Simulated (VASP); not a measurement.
# MgO2 (Pa-3) in VASP: single point with PBEsol

Aim: the single point of MgO2 with PBEsol.

Program: VASP 6.6.1. These are calculated values, not measurements. Logs are shortened: lines on timing, memory, paths and dates and some standing lists are left out, and cuts for length are marked.

### Step 1. The cell of the first run

It takes space group Pa-3 (No. 205, cubic). The conventional cell has a = 4.841 Å, b = 4.841 Å, c = 4.841 Å, α = 90.00°, β = 90.00°, γ = 90.00°. Within 3.0 Å of Mg (site symmetry -3) lie 12 O at 2.08 to 2.91 Å. O (site symmetry 3) has 1 O at 1.48 Å within 2.0 Å.

### Step 2. Single point, PBEsol

INCAR

```
ALGO = Normal
EDIFF = 1E-6
ENCUT = 600
GGA = PS
GGA_COMPAT = False
ISIF = 2
ISMEAR = 0
LASPH = True
LCHARG = False
LREAL = False
LWAVE = False
NBANDS = 40
NELM = 120
PREC = Accurate
SIGMA = 0.02
```

KPOINTS

```
k-points
0
Gamma
  4 4 4
```

POSCAR

```
MgO2
1.0
    4.8412553631      0.0000000000      0.0000000000
    0.0000000000      4.8412553631      0.0000000000
    0.0000000000      0.0000000000      4.8412553631
Mg O
4 8
Direct
    0.0000000000      0.5000000000      0.5000000000
    0.5000000000      0.5000000000      0.0000000000
    0.5000000000      0.0000000000      0.5000000000
    0.0000000000      0.0000000000      0.0000000000
    0.4117033110      0.0882966890      0.9117033110
    0.0882966890      0.9117033110      0.4117033110
    0.9117033110      0.4117033110      0.0882966890
    0.5882966890      0.5882966890      0.5882966890
    0.4117033110      0.4117033110      0.4117033110
    0.0882966890      0.5882966890      0.9117033110
    0.9117033110      0.0882966890      0.5882966890
    0.5882966890      0.9117033110      0.0882966890
```

Potentials or basis: VASP PAW PBE potentials, release 64 (Mg, O).

The run is started by

```console
cat potpaw_PBE.64/Mg/POTCAR potpaw_PBE.64/O/POTCAR > POTCAR
mpirun -np 1 vasp_std > vasp.out
```

OUTCAR:

```text
EDIFF = 1E-6
   ENCUT = 600
   GGA = PS
   ISIF = 2
   ISMEAR = 0
   LASPH = True
   LREAL = False
   NELM = 120
   PREC = Accurate

 ion  position               nearest neighbor table
   1  0.000  0.500  0.500-   6 2.08   7 2.08   8 2.08   9 2.08  10 2.08  11 2.08   2 3.42   3 3.42
                             4 3.42   2 3.42   4 3.42   3 3.42   4 3.42   4 3.42   2 3.42   3 3.42
   2  0.500  0.500  0.000-   5 2.08   7 2.08   8 2.08   9 2.08  10 2.08  12 2.08   1 3.42   3 3.42
                             4 3.42   1 3.42   3 3.42   3 3.42   4 3.42   3 3.42   1 3.42   4 3.42
   3  0.500  0.000  0.500-   5 2.08   6 2.08   8 2.08   9 2.08  11 2.08  12 2.08   1 3.42   2 3.42
                             4 3.42   2 3.42   4 3.42   1 3.42   2 3.42   2 3.42   1 3.42   4 3.42
   4  0.000  0.000  0.000-   5 2.08   6 2.08   7 2.08  10 2.08  11 2.08  12 2.08   1 3.42   2 3.42
                             3 3.42   1 3.42   3 3.42   1 3.42   2 3.42   1 3.42   2 3.42   3 3.42
   5  0.412  0.088  0.912-  12 1.48   3 2.08   4 2.08   2 2.08
   6  0.088  0.912  0.412-  11 1.48   3 2.08   4 2.08   1 2.08
   7  0.912  0.412  0.088-  10 1.48   2 2.08   4 2.08   1 2.08
   8  0.588  0.588  0.588-   9 1.48   2 2.08   3 2.08   1 2.08
   9  0.412  0.412  0.412-   8 1.48   2 2.08   3 2.08   1 2.08
  10  0.088  0.588  0.912-   7 1.48   2 2.08   4 2.08   1 2.08
  11  0.912  0.088  0.588-   6 1.48   3 2.08   4 2.08   1 2.08
  12  0.588  0.912  0.088-   5 1.48   3 2.08   4 2.08   2 2.08

  LATTYP: Found a simple cubic cell.
 ALAT       =     4.8412553631

  Lattice vectors:

 A1 = (   4.8412553631,   0.0000000000,   0.0000000000)
 A2 = (   0.0000000000,   4.8412553631,   0.0000000000)
 A3 = (   0.0000000000,   0.0000000000,   4.8412553631)

Analysis of symmetry for initial positions (statically):
=====================================================================
 Subroutine PRICEL returns:
 Original cell was already a primitive cell.

 Routine SETGRP: Setting up the symmetry group for a
 simple cubic supercell.

 Subroutine GETGRP returns: Found 24 space group operations
 (whereof  6 operations were pure point group operations)
 out of a pool of 48 trial point group operations.

The static configuration has the point symmetry S_6 .
 The point group associated with its full space group is T_h .

Analysis of symmetry for dynamics (positions and initial velocities):
=====================================================================
 Subroutine PRICEL returns:
 Original cell was already a primitive cell.
[... 127 lines left out ...]
   NUPDOWN=      -1.0000    fix difference up-down
   EMIN   =  10.00;   EMAX   =-10.00  energy-range for DOS
   EFERMI =   0.00;   METHOD = LEGACY
   ISMEAR =     0;   SIGMA  =   0.02  broadening in eV -4-tet -1-fermi 0-gaus
   EFERMI_NEDOS =   21; number of points for ismear=-14 and -15
   IALGO  =     38    algorithm
   IMIX   =      4    mixing-type and parameters
     AMIX     =   0.40;   BMIX     =  1.00
     AMIX_MAG =   1.60;   BMIX_MAG =  1.00
  volume/ion in A,a.u.               =       9.46        63.81
  Fermi-wavevector in a.u.,A,eV,Ry     =   1.293738  2.444809 22.772844  1.673757
  Thomas-Fermi vector in A             =   2.425364
   LORBIT       =      0    0 simple, 1 ext, 2 COOP (PROOUT), +10 PAW based schemes
   GGA     = PS    functional components
   LHFCALC =     F    Hartree Fock is set to
   AEXX    =    0.0000 exact exchange contribution
   IVDW    =     0    specifies the selected vdW correction
   LEPSILON=     F    determine dielectric tensor
   LRPA    =     F    only Hartree local field effects (RPA)
 non-spin polarized calculation
 Gauss-broadening in eV      SIGMA  =   0.02
  energy-cutoff  :      600.00
  volume of cell :      113.47
 maximum number of plane-waves:      3840
 NGX is ok and might be reduce to    40

 number of electron      55.9999962 magnetization

 Free energy of the ion-electron system (eV)
  ---------------------------------------------------
  ext. energy  EPLUGINS =         0.00000000
  ---------------------------------------------------
  free energy    TOTEN  =       -69.80812402 eV

  energy without entropy =      -69.80812402  energy(sigma->0) =      -69.80812402

 E-fermi :   3.0436     XC(G=0): -11.0130

 val. band max:        2.8673137930   @ k =   0.0000   0.0000   0.0000
 cond. band min:       6.8109383301   @ k =   0.2500   0.2500   0.2500
 fundamental gap:      3.9436245370
 Fermi energy:         3.0435583914

 k-point     1 :       0.0000    0.0000    0.0000
  band No.  band energies     occupation
      1     -18.4266      2.00000
      2     -17.6518      2.00000
      3     -17.6518      2.00000
      4     -17.6518      2.00000
      5     -11.7656      2.00000
      6     -11.7656      2.00000
[... 462 lines left out ...]
     39      13.9463      0.00000
     40      13.9463      0.00000

------------------------ aborting loop because EDIFF is reached ----------------------------------------

  FORCE on cell =-STRESS in cart. coord.  units (eV):
  Direction    XX          YY          ZZ          XY          YZ          ZX
  --------------------------------------------------------------------------------------
  -------------------------------------------------------------------------------------
  Total       -0.2012475     -0.2012475     -0.2012475     -0.0000000     -0.0000000      0.0000000
  in kB       -2.8416268     -2.8416268     -2.8416268     -0.0000000     -0.0000000      0.0000000
  external PRESSURE =      -2.8416268 kB  Pullay stress =       0.0000000 kB

 VOLUME and BASIS-vectors are now :
 -----------------------------------------------------------------------------
  energy-cutoff  :      600.00
  volume of cell :      113.47
      direct lattice vectors                 reciprocal lattice vectors
     4.841255363  0.000000000  0.000000000     0.206557995  0.000000000  0.000000000
     0.000000000  4.841255363  0.000000000     0.000000000  0.206557995  0.000000000
     0.000000000  0.000000000  4.841255363     0.000000000  0.000000000  0.206557995

 POSITION                                       TOTAL-FORCE (eV/Angst)
 -----------------------------------------------------------------------------------
      0.00000      2.42063      2.42063         0.000000      0.000000     -0.000000
      2.42063      2.42063      0.00000         0.000000      0.000000     -0.000000
      2.42063      0.00000      2.42063         0.000000      0.000000     -0.000000
      0.00000      0.00000      0.00000         0.000000      0.000000     -0.000000
      1.99316      0.42747      4.41379        -0.122651      0.122651     -0.122651
      0.42747      4.41379      1.99316         0.122651     -0.122651     -0.122651
      4.41379      1.99316      0.42747        -0.122651     -0.122651      0.122651
      2.84809      2.84809      2.84809         0.122651      0.122651      0.122651
      1.99316      1.99316      1.99316        -0.122651     -0.122651     -0.122651
      0.42747      2.84809      4.41379         0.122651      0.122651     -0.122651
      4.41379      0.42747      2.84809        -0.122651      0.122651      0.122651
      2.84809      4.41379      0.42747         0.122651     -0.122651      0.122651
 -----------------------------------------------------------------------------------
    total drift:                                0.000000     -0.000000      0.000000

  FREE ENERGIE OF THE ION-ELECTRON SYSTEM (eV)
  ---------------------------------------------------
  free  energy   TOTEN  =       -69.8081240216 eV

  energy  without entropy=      -69.8081240216  energy(sigma->0) =      -69.80812402
```

It took 60 s on 1 thread of Intel Xeon (Emerald Rapids), shared host; peak memory 0.25 GiB.

Results:

```
Free energy            : -69.8081 eV
Pressure               : -0.3 GPa
Largest force          : 0.212 eV/Å
Band gap on the k mesh : 3.94 eV (least direct gap 4.15 eV)
```

Forces on the atoms (eV/Å):
```
Mg   0.000  0.000  0.000
Mg   0.000  0.000  0.000
Mg   0.000  0.000  0.000
Mg   0.000  0.000  0.000
O   -0.123  0.123 -0.123
O    0.123 -0.123 -0.123
O   -0.123 -0.123  0.123
O    0.123  0.123  0.123
O   -0.123 -0.123 -0.123
O    0.123  0.123 -0.123
O   -0.123  0.123  0.123
O    0.123 -0.123  0.123
```

Levels at points of the mesh, in eV from the valence-band top:
| k point | band 25 | band 26 | band 27 | band 28 | band 29 | band 30 | band 31 | band 32 |
| --- | --- | --- | --- | --- | --- | --- | --- | --- |
| (0.00, 0.00, 0.00) | -0.50 | -0.50 | 0.00 | 0.00 | 4.64 | 4.64 | 4.64 | 4.66 |
| (0.50, 0.00, 0.00) | -0.72 | -0.72 | -0.12 | -0.12 | 4.02 | 4.02 | 4.51 | 4.51 |
| (0.50, 0.50, 0.00) | -0.50 | -0.50 | -0.50 | -0.50 | 4.26 | 4.26 | 4.26 | 4.26 |
| (0.50, 0.50, 0.50) | -0.56 | -0.56 | -0.56 | -0.56 | 4.58 | 4.58 | 4.58 | 4.58 |

Caveat: the PAW data sets were made with another functional, which shifts forces and pressure a little. A k mesh can miss the band edges.
